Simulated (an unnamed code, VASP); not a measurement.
# Two plane-wave programs on Na2Al2O

```
Na Al O
1.0
    -1.89576    1.89576    4.57547
     1.89576   -1.89576    4.57547
     1.89576    1.89576   -4.57547
Na Al O
2 2 1
Direct
  0.62501 0.62501 0.00000
  0.37499 0.37499 0.00000
  0.25000 0.75000 0.50000
  0.75000 0.25000 0.50000
  0.00000 0.00000 0.00000
```

Change from the starting cell: species swapped into the GdNi2P2 type (I4/mmm, No. 139).

Alike in both runs: task relaxation of cell and atoms; functional PBE; k mesh 6 × 6 × 6; occupations gaussian, width 0.1 eV; no spin polarisation.

|  | VASP | unnamed code |
| --- | --- | --- |
| version | VASP 6.6.1 | unnamed code |
| potentials or method | VASP PAW PBE potentials, release 64 (Na_pv, Al, O), cutoff 600 eV | scalar-relativistic, plane waves, PAW |
| valence electrons in the cell | 26 | 30 |

The unnamed code gave:

```
gap on the k mesh at the Fermi level, each at its own relaxed structure (eV) : none
relaxed volume (Å³/atom)                                                     : 21.84
relaxed cell length with the largest relative difference (Å)                 : 9.130
```

Question: Estimate VASP's values.

Answer: gap on the k mesh at the Fermi level, each at its own relaxed structure (eV): none; relaxed volume (Å³/atom): 18.50; relaxed cell length with the largest relative difference (Å): 7.634.

A gap of «none» marks a metal or a gap that the smearing closes. One of these differences is far larger than is usual between the two programs; its cause wasn't traced. VASP's potentials hold 26 valence electrons a cell and the unnamed code's 30, so a difference there can come from the potentials and not from the codes.

The k mesh is coarse, so the values compare programs but aren't converged. Noted on VASP's run: the volume moved by over 15 %.

Cost of the runs:

- unnamed code: 99 s of wall time on 1 thread of an Arm Neoverse V1, started by `dft run input.yaml --threads 1 --pin off --max-ram 2560MiB --backend cpu --events-out ev --progress --plain --runs-dir out`.

Each run was timed once on a host shared with other jobs, which can slow it. The unnamed code's time covers its whole relaxation, of 26 steps. The unnamed code was a development build.
